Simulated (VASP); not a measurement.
Set up this calculation in VASP 6.6.1, as the native input.

```
Task                   : single point
Functional             : PBE
Potentials or basis    : VASP PAW PBE potentials, release 64 (Eu)
Cutoff                 : 600 eV
k mesh                 : 6 × 6 × 6
Occupations            : gaussian, width 0.05 eV
Spin                   : collinear spin, ferromagnetic start
Starting moments       : [7.87] μB
Dipole correction      : no
Further INCAR settings : ALGO = Normal; EDIFF = 1e-06; NBANDS = 18
```

The structure of Eu lies in POSCAR:

```
Eu
1.0
    0.0000000000      2.7651052528      2.7651052528
    2.7651052528      0.0000000000      2.7651052528
    2.7651052528      2.7651052528      0.0000000000
Eu
1
Direct
    0.0000000000      0.0000000000      0.0000000000
```

This isn't the form of Eu at room conditions, which is bcc.

These files were run (other wordings do the same):

INCAR

```
ALGO = Normal
EDIFF = 1E-6
ENCUT = 600
GGA = PE
GGA_COMPAT = F
ISIF = 2
ISMEAR = 0
ISPIN = 2
LASPH = T
LCHARG = F
LMAXMIX = 6
LORBIT = 11
LREAL = F
LWAVE = F
MAGMOM = 7.87
NBANDS = 18
NELM = 200
PREC = Accurate
SIGMA = 0.05
```

KPOINTS

```
k-points
0
Gamma
  6 6 6
```

Potentials or basis: VASP PAW PBE potentials, release 64 (Eu).

Launch:

```sh
$ cat potpaw_PBE.64/Eu/POTCAR > POTCAR
$ mpirun -np 1 vasp_std > vasp.out
```

It gave:

| Property | Result |
| --- | --- |
| Pressure | -0.2 GPa |
| Net moment | 7.44 μB per cell |
| Site moments | Eu +6.71 μB |
| Valence electrons inside the program's atomic spheres | Eu 14.73 |

Run time: 93 s on 1 thread of Intel Xeon 8259CL, on a shared host, peak memory 0.22 GiB.
